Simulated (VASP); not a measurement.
# HgTe (P3_121) in VASP: a series of runs

Runs on HgTe. Level: PBEsol. Tasks: single point.

Program: VASP 6.6.1. These are calculated values, not measurements. Logs are shortened: lines on timing, memory, paths and dates and some standing lists are left out, and cuts for length are marked.

## 1. The cell of the first run

It takes space group P3_121 (No. 152, trigonal). Conventional cell: a = 4.378 Å, b = 4.378 Å, c = 10.436 Å, α = 90.00°, β = 90.00°, γ = 120.00°. Within 3.6 Å of Hg (site symmetry 2) lie 6 Te at 2.74 to 3.51 Å. Within 3.6 Å of Te (site symmetry 2) lie 6 Hg at 2.74 to 3.51 Å.

## 2. Single point, PBEsol

INCAR

```
SYSTEM = HgTe
  ALGO = Normal
  EDIFF = 1E-6
  ENCUT = 520
  GGA = PS
  ISIF = 2
  ISMEAR = 0
  LASPH = .TRUE.
  LCHARG = .FALSE.
  LREAL = .FALSE.
  LWAVE = .FALSE.
  NBANDS = 36
  NELM = 100
  PREC = Accurate
  SIGMA = 0.02
```

KPOINTS

```
k-points
0
G
  12 12 4
  0 0 0
```

POSCAR

```
HgTe
1.0
    4.3775253588      0.0000000000      0.0000000000
   -2.1887626794      3.7910481664      0.0000000000
    0.0000000000      0.0000000000     10.4363395550
Hg Te
3 3
Direct
    0.3533377184      0.3533377184      0.0000000000
    0.0000000000      0.6466622816      0.6666666667
    0.6466622816      0.0000000000      0.3333333333
    0.4483577584      0.4483577584      0.5000000000
    0.0000000000      0.5516422416      0.1666666667
    0.5516422416      0.0000000000      0.8333333333
```

Potentials or basis: VASP PAW PBE potentials, release 64 (Hg, Te).

Command:

```console
cat potpaw_PBE.64/Hg/POTCAR potpaw_PBE.64/Te/POTCAR > POTCAR
mpirun -np 1 vasp_std > vasp.out
```

OUTCAR:

```text
SYSTEM = HgTe
   EDIFF = 1E-6
   ENCUT = 520
   GGA = PS
   ISIF = 2
   ISMEAR = 0
   LASPH = .TRUE.
   LREAL = .FALSE.
   NELM = 100
   PREC = Accurate

 ion  position               nearest neighbor table
   1  0.353  0.353  0.000-   6 2.74   5 2.74   6 3.06   5 3.06   5 3.51   6 3.51
   2  0.000  0.647  0.667-   6 2.74   4 2.74   6 3.06   4 3.06   6 3.51   4 3.51
   3  0.647  0.000  0.333-   5 2.74   4 2.74   5 3.06   4 3.06   5 3.51   4 3.51
   4  0.448  0.448  0.500-   3 2.74   2 2.74   3 3.06   2 3.06   2 3.51   3 3.51
   5  0.000  0.552  0.167-   3 2.74   1 2.74   3 3.06   1 3.06   3 3.51   1 3.51
   6  0.552  0.000  0.833-   2 2.74   1 2.74   2 3.06   1 3.06   2 3.51   1 3.51

  LATTYP: Found a hexagonal cell.
 ALAT       =     4.3775253588
 C/A-ratio  =     2.3840728950

  Lattice vectors:

 A1 = (   4.3775253588,   0.0000000000,   0.0000000000)
 A2 = (  -2.1887626794,   3.7910481664,   0.0000000000)
 A3 = (   0.0000000000,   0.0000000000,  10.4363395550)

Analysis of symmetry for initial positions (statically):
=====================================================================
 Subroutine PRICEL returns:
 Original cell was already a primitive cell.

 Routine SETGRP: Setting up the symmetry group for a
 hexagonal supercell.

 Subroutine GETGRP returns: Found  6 space group operations
 (whereof  2 operations were pure point group operations)
 out of a pool of 24 trial point group operations.

The static configuration has the point symmetry C_2 .
 The point group associated with its full space group is D_3 .

Analysis of symmetry for dynamics (positions and initial velocities):
=====================================================================
 Subroutine PRICEL returns:
 Original cell was already a primitive cell.

 Routine SETGRP: Setting up the symmetry group for a
 hexagonal supercell.

 Subroutine GETGRP returns: Found  6 space group operations
 (whereof  2 operations were pure point group operations)
 out of a pool of 24 trial point group operations.

The dynamic configuration has the point symmetry C_2 .
 The point group associated with its full space group is D_3 .

 Subroutine INISYM returns: Found  6 space group operations
 (whereof  2 operations are pure point group operations),
 and found     1 'primitive' translations

----------------------------------------------------------------------------------------

                                     Primitive cell

  volume of cell :     173.1953

  direct lattice vectors                    reciprocal lattice vectors
     4.377525359  0.000000000  0.000000000     0.228439568  0.131889646  0.000000000
    -2.188762679  3.791048166  0.000000000     0.000000000  0.263779292  0.000000000
     0.000000000  0.000000000 10.436339555     0.000000000  0.000000000  0.095819036

  length of vectors
     4.377525359  4.377525359 10.436339555     0.263779292  0.263779292  0.095819036

  position of ions in fractional coordinates (direct lattice)
     0.353337718  0.353337718  0.000000000
     0.000000000  0.646662282  0.666666667
     0.646662282  0.000000000  0.333333333
     0.448357758  0.448357758  0.500000000
     0.000000000  0.551642242  0.166666667
     0.551642242  0.000000000  0.833333333

  ion indices of the primitive-cell ions
   primitive index   ion index
                 1           1
                 2           2
                 3           3
                 4           4
                 5           5
                 6           6

----------------------------------------------------------------------------------------

 KPOINTS: k-points

Automatic generation of k-mesh.
 Grid dimensions read from file:
 generate k-points for:   12   12    4

 Generating k-lattice:

  Cartesian coordinates                     Fractional coordinates (reciprocal lattice)
     0.019036631  0.010990804  0.000000000     0.083333333  0.000000000  0.000000000
     0.000000000  0.021981608  0.000000000     0.000000000  0.083333333  0.000000000
     0.000000000  0.000000000  0.023954759     0.000000000  0.000000000  0.250000000

  Length of vectors
     0.021981608  0.021981608  0.023954759

  Shift w.r.t. Gamma in fractional coordinates (k-lattice)
     0.000000000  0.000000000  0.000000000

 Subroutine IBZKPT returns following result:
 ===========================================

 Found     69 irreducible k-points:

 Following reciprocal coordinates:
            Coordinates               Weight
  0.000000  0.000000  0.000000      1.000000
  0.083333 -0.000000  0.000000      6.000000
  0.166667  0.000000  0.000000      6.000000
  0.250000  0.000000  0.000000      6.000000
  0.333333  0.000000  0.000000      6.000000
  0.416667 -0.000000  0.000000      6.000000
[... 16 lines left out ...]
  0.166667  0.000000  0.250000      6.000000
  0.000000  0.166667  0.250000      6.000000
 [... further k-points ...]
   k-points           NKPTS =     69   k-points in BZ     NKDIM =     69   number of bands    NBANDS=     36
   number of dos      NEDOS =    301   number of ions     NIONS =      6
   total plane-waves  NPLWV = 103680
   dimension x,y,z NGX =    36 NGY =   36 NGZ =   80
   dimension x,y,z NGXF=    72 NGYF=   72 NGZF=  160
   ions per type =               3   3
   NGX,Y,Z   is equivalent  to a cutoff of  13.67, 13.67, 12.74 a.u.
   NGXF,Y,Z  is equivalent  to a cutoff of  27.34, 27.34, 25.49 a.u.
 SYSTEM =  HgTe
   PREC   = accura    normal or accurate (medium, high low for compatibility)
   ISTART =      0    job   : 0-new  1-cont  2-samecut
   ICHARG =      2    charge: 1-file 2-atom 10-const
   ISPIN  =      1    spin polarized calculation?
   LNONCOLLINEAR =      F non collinear calculations
   LSORBIT =      F    spin-orbit coupling
   LASPH  =      T    aspherical Exc in radial PAW
   ENCUT  =  520.0 eV  38.22 Ry    6.18 a.u.   8.14  8.14 19.40*2*pi/ulx,y,z
   NELM   =    100;   NELMIN=  2; NELMDL= -5     # of ELM steps
   EDIFF  = 0.1E-05   stopping-criterion for ELM
   LREAL  =      F    real-space projection
   EDIFFG = 0.1E-04   stopping-criterion for IOM
   NSW    =      0    number of steps for IOM
   IBRION =     -1    ionic relax: 0-MD 1-quasi-New 2-CG
   NFREE  =      0    steps in history (QN), initial steepest desc. (CG)
   ISIF   =      2    stress and relaxation
   ISYM   =      2    0-nonsym 1-usesym 2-fastsym
   POTIM  = 0.5000    time-step for ionic-motion
   TEBEG  =    0.0;   TEEND  =   0.0 temperature during run
   PSTRESS=    0.0 pullay stress
   NELECT =      54.0000    total number of electrons
   NUPDOWN=      -1.0000    fix difference up-down
   EMIN   =  10.00;   EMAX   =-10.00  energy-range for DOS
   EFERMI =   0.00;   METHOD = LEGACY
   ISMEAR =     0;   SIGMA  =   0.02  broadening in eV -4-tet -1-fermi 0-gaus
   EFERMI_NEDOS =   21; number of points for ismear=-14 and -15
   IALGO  =     38    algorithm
   IMIX   =      4    mixing-type and parameters
     AMIX     =   0.40;   BMIX     =  1.00
     AMIX_MAG =   1.60;   BMIX_MAG =  1.00
  volume/ion in A,a.u.               =      28.87       194.80
  Fermi-wavevector in a.u.,A,eV,Ry     =   1.110096  2.097778 16.766650  1.232314
  Thomas-Fermi vector in A             =   2.246644
   LORBIT       =      0    0 simple, 1 ext, 2 COOP (PROOUT), +10 PAW based schemes
   GGA     = PS    functional components
   LHFCALC =     F    Hartree Fock is set to
   AEXX    =    0.0000 exact exchange contribution
   IVDW    =     0    specifies the selected vdW correction
   LEPSILON=     F    determine dielectric tensor
   LRPA    =     F    only Hartree local field effects (RPA)
 non-spin polarized calculation
 Gauss-broadening in eV      SIGMA  =   0.02
  energy-cutoff  :      520.00
  volume of cell :      173.20
 maximum number of plane-waves:      4694
 NGX is ok and might be reduce to    36
   NGX = 17   NGY = 17   NGZ = 39

 number of electron      54.0000000 magnetization

 Free energy of the ion-electron system (eV)
  ---------------------------------------------------
  ext. energy  EPLUGINS =         0.00000000
  ---------------------------------------------------
  free energy    TOTEN  =       -12.83777718 eV

  energy without entropy =      -12.83777717  energy(sigma->0) =      -12.83777718

 E-fermi :   4.4049     XC(G=0):  -9.8988

 val. band max:        4.3474475961   @ k =   0.0000   0.0000   0.5000
 cond. band min:       4.4659302085   @ k =   0.5000   0.0000   0.0000
 fundamental gap:      0.1184826124
 Fermi energy:         4.4049272216

 k-point     1 :       0.0000    0.0000    0.0000
  band No.  band energies     occupation
      1      -8.1230      2.00000
      2      -7.2148      2.00000
      3      -7.2148      2.00000
      4      -3.2146      2.00000
      5      -3.2146      2.00000
      6      -3.0035      2.00000
[... 28 lines left out ...]
     35       8.8949      0.00000
     36       9.7234      0.00000

 k-point     2 :       0.0833   -0.0000    0.0000
  band No.  band energies     occupation
      1      -8.0762      2.00000
      2      -7.2007      2.00000
      3      -7.1907      2.00000
      4      -3.2331      2.00000
      5      -3.2266      2.00000
      6      -3.0169      2.00000
[... 28 lines left out ...]
     35       9.1967      0.00000
     36      10.1655      0.00000

 k-point     3 :       0.1667    0.0000    0.0000
  band No.  band energies     occupation
      1      -7.9414      2.00000
      2      -7.1644      2.00000
      3      -7.1229      2.00000
      4      -3.2594      2.00000
      5      -3.2350      2.00000
      6      -3.0036      2.00000
[... 28 lines left out ...]
     35       9.4643      0.00000
     36       9.7999      0.00000
[... 742 lines left out ...]
 k-point    23 :       0.1667    0.0000    0.2500
  band No.  band energies     occupation
      1      -7.8849      2.00000
      2      -7.4410      2.00000
      3      -6.8855      2.00000
      4      -3.4131      2.00000
      5      -3.0940      2.00000
      6      -2.9821      2.00000
[... 28 lines left out ...]
     35       9.4458      0.00000
     36       9.6379      0.00000

 k-point    24 :       0.0000    0.1667    0.2500
  band No.  band energies     occupation
      1      -7.8793      2.00000
      2      -7.4570      2.00000
      3      -6.8719      2.00000
      4      -3.4149      2.00000
      5      -3.1034      2.00000
      6      -3.0228      2.00000
[... 28 lines left out ...]
     35       9.5258      0.00000
     36      10.0578      0.00000

 [... further k-points ...]
[... 5 lines left out ...]
  --------------------------------------------------------------------------------------
  -------------------------------------------------------------------------------------
  Total        1.7201372      1.7201372      0.2444201      0.0000000      0.0000000     -0.0000000
  in kB       15.9124659     15.9124659      2.2610565      0.0000000      0.0000000     -0.0000000
  external PRESSURE =      11.3619961 kB  Pullay stress =       0.0000000 kB

 VOLUME and BASIS-vectors are now :
 -----------------------------------------------------------------------------
  energy-cutoff  :      520.00
  volume of cell :      173.20
      direct lattice vectors                 reciprocal lattice vectors
     4.377525359  0.000000000  0.000000000     0.228439568  0.131889646  0.000000000
    -2.188762679  3.791048166  0.000000000     0.000000000  0.263779292  0.000000000
     0.000000000  0.000000000 10.436339555     0.000000000  0.000000000  0.095819036

 POSITION                                       TOTAL-FORCE (eV/Angst)
 -----------------------------------------------------------------------------------
      0.77337      1.33952      0.00000         0.002775      0.004807     -0.000000
     -1.41539      2.45153      6.95756         0.002775     -0.004807      0.000000
      2.83078      0.00000      3.47878        -0.005551     -0.000000     -0.000000
      0.98135      1.69975      5.21817        -0.014874     -0.025762     -0.000000
     -1.20741      2.09130      1.73939        -0.014874      0.025762     -0.000000
      2.41483      0.00000      8.69695         0.029748      0.000000     -0.000000
 -----------------------------------------------------------------------------------
    total drift:                               -0.000000     -0.000001     -0.000000

  FREE ENERGIE OF THE ION-ELECTRON SYSTEM (eV)
  ---------------------------------------------------
  free  energy   TOTEN  =       -12.8377771812 eV

  energy  without entropy=      -12.8377771707  energy(sigma->0) =      -12.83777718
```

It took 11 min on 1 thread of Intel Xeon 8259CL, shared host; peak memory 0.54 GiB.

What came out:

```
Free energy            : -12.8378 eV
Pressure               : 1.1 GPa
Largest force          : 0.030 eV/Å
Band gap on the k mesh : 0.12 eV, indirect (least direct gap 0.54 eV)
```

Forces on the atoms (eV/Å):
```
Hg   0.003  0.005  0.000
Hg   0.003 -0.005  0.000
Hg  -0.006  0.000  0.000
Te  -0.015 -0.026  0.000
Te  -0.015  0.026  0.000
Te   0.030  0.000  0.000
```

Stress tensor (GPa, compression positive):
```
1.59 0.00 0.00
0.00 1.59 0.00
0.00 0.00 0.23
```

Levels at points of the mesh, in eV from the valence-band top:
```tsv
k point	band 23	band 24	band 25	band 26	band 27	band 28	band 29	band 30	band 31	band 32
(0.00, 0.00, 0.00)	-1.10	-1.10	-0.45	-0.15	-0.15	0.39	2.27	2.27	3.54	3.54
(0.50, 0.00, 0.00)	-2.73	-2.31	-1.67	-1.15	-0.99	0.12	1.25	1.52	2.84	3.87
(0.00, 0.00, 0.50)	-1.18	-1.13	-0.16	-0.16	0.00	1.37	1.37	2.20	3.18	4.15
(0.50, 0.00, 0.50)	-2.85	-2.08	-2.05	-1.20	-1.10	0.66	1.08	2.30	2.93	3.50
```

Caveat: the PAW data sets were made with another functional, which shifts forces and pressure a little; spin-orbit coupling is left out, which moves the levels of the heavy elements. A k mesh can miss the band edges.

## 3. Single point, PBEsol (biaxial strain in the a-b plane: -2.0 %)

INCAR

```
  PREC = Accurate
  ENCUT = 520
  EDIFF = 1E-7
  ISMEAR = 0
  SIGMA = 0.02
  LREAL = F
  LASPH = T
  NELM = 80
  ALGO = Normal
  ISIF = 2
  LWAVE = F
  LCHARG = F
  GGA = PS
  NBANDS = 36
```

KPOINTS

```
regular mesh
0
Gamma
  12 12 4
```

POSCAR

```
HgTe
1.0
    4.4226544862      0.0000000000      0.0000000000
   -2.2113272431      3.8301311372      0.0000000000
    0.0000000000      0.0000000000     10.2781936862
Hg Te
3 3
Direct
    0.3556359237      0.3556359237      0.0000000000
    0.0000000000      0.6443640763      0.6666666667
    0.6443640763      0.0000000000      0.3333333333
    0.4553794379      0.4553794379      0.5000000000
    0.0000000000      0.5446205621      0.1666666667
    0.5446205621      0.0000000000      0.8333333333
```

Potentials or basis: VASP PAW PBE potentials, release 64 (Hg, Te).

Command:

```console
cat potpaw_PBE.64/Hg/POTCAR potpaw_PBE.64/Te/POTCAR > POTCAR
mpirun -np 1 vasp_std > vasp.out
```

Wall time 12 min (1 thread of Intel Xeon 8259CL, shared host); peak memory 0.54 GiB.

It converged, with:

| Quantity | Value |
| --- | --- |
| Free energy | -12.8568 eV |
| Pressure | 1.4 GPa |
| Largest force | 0.129 eV/Å |
| Band gap on the k mesh | 0.28 eV, indirect (least direct gap 0.57 eV) |

Forces on the atoms (eV/Å):
```
Hg   0.003  0.006  0.000
Hg   0.003 -0.006  0.000
Hg  -0.007  0.000  0.000
Te  -0.064 -0.112  0.000
Te  -0.064  0.112  0.000
Te   0.129  0.000  0.000
```

Stress tensor (GPa, compression positive):
```
1.61 0.00 0.00
0.00 1.61 0.00
0.00 0.00 0.94
```

Levels at points of the mesh, in eV from the valence-band top:
```
           k point  band 24  band 25  band 26  band 27  band 28  band 29  band 30  band 31
(0.00, 0.00, 0.00)    -1.18    -0.36    -0.21    -0.21     0.37     2.18     2.18     3.39
(0.50, 0.00, 0.00)    -2.35    -1.66    -1.20    -1.03     0.28     1.24     1.59     2.75
(0.00, 0.00, 0.50)    -1.21    -0.24    -0.24     0.00     1.38     1.38     2.07     2.98
(0.50, 0.00, 0.50)    -2.12    -2.11    -1.26    -1.09     0.72     1.21     2.30     2.88
```

Caveat: the cell differs from its parent crystal (biaxial strain in the a-b plane: -2.0 %); the PAW data sets were made with another functional, which shifts forces and pressure a little; spin-orbit coupling is left out, which moves the levels of the heavy elements. A k mesh can miss the band edges.
